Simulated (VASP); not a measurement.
Crystal: LuPt3.

```
Lu Pt
1.0
     4.02700    0.00000    0.00000
     0.00000    4.02700    0.00000
     0.00000    0.00000    4.02700
Lu Pt
1 3
Direct
  0.00000 0.00000 0.00000
  0.00000 0.50000 0.50000
  0.50000 0.00000 0.50000
  0.50000 0.50000 0.00000
```

| Property | Result |
| --- | --- |
| Program | VASP 6.6.1 |
| Task | relaxation of cell and atoms |
| Functional | r2SCAN |
| Potentials or basis | VASP PAW PBE potentials, release 64 (Lu, Pt) |
| Cutoff | 600 eV |
| k mesh | 8 × 8 × 8 |
| Occupations | fermi-dirac, width 0.1 eV |
| Spin | no spin polarisation |

At the start: pressure 5.2 GPa; volume 16.33 Å³/atom.

Question: Where does the relaxation end?

Answer: Over 4 steps the energy falls by 6.6 meV/atom and the volume is 16.73 Å³/atom (+2.4 %); space group Pm-3m (No. 221, to 0.1 Å) before and after.

The path:
| step | energy change (eV) | largest force (eV/Å) | pressure (GPa) | volume (Å³) |
| --- | --- | --- | --- | --- |
| 1 | 0.0000 | 0.0000 | 5.16 | 65.30 |
| 2 | 0.0737 | 0.0000 | -8.97 | 70.41 |
| 3 | -0.0263 | 0.0000 | -0.29 | 67.00 |
| 4 | -0.0263 | 0.0000 | 0.04 | 66.90 |

Final structure:
```
Lu Pt
1.0
     4.05955    0.00000    0.00000
     0.00000    4.05955    0.00000
     0.00000    0.00000    4.05955
Lu Pt
1 3
Cartesian
  0.0000 0.0000 0.0000
  0.0000 2.0298 2.0298
  2.0298 0.0000 2.0298
  2.0298 2.0298 0.0000
```

Caveat: the PAW data sets were made with another functional, which shifts forces and pressure a little.

The r2SCAN cell relaxation behind this (4 atoms in its input) took 8 min of wall time on one MPI rank of Intel Xeon 6975P-C (Granite Rapids). The command was `mpirun -np 1 vasp_std > vasp.out`. The host was shared with other jobs.
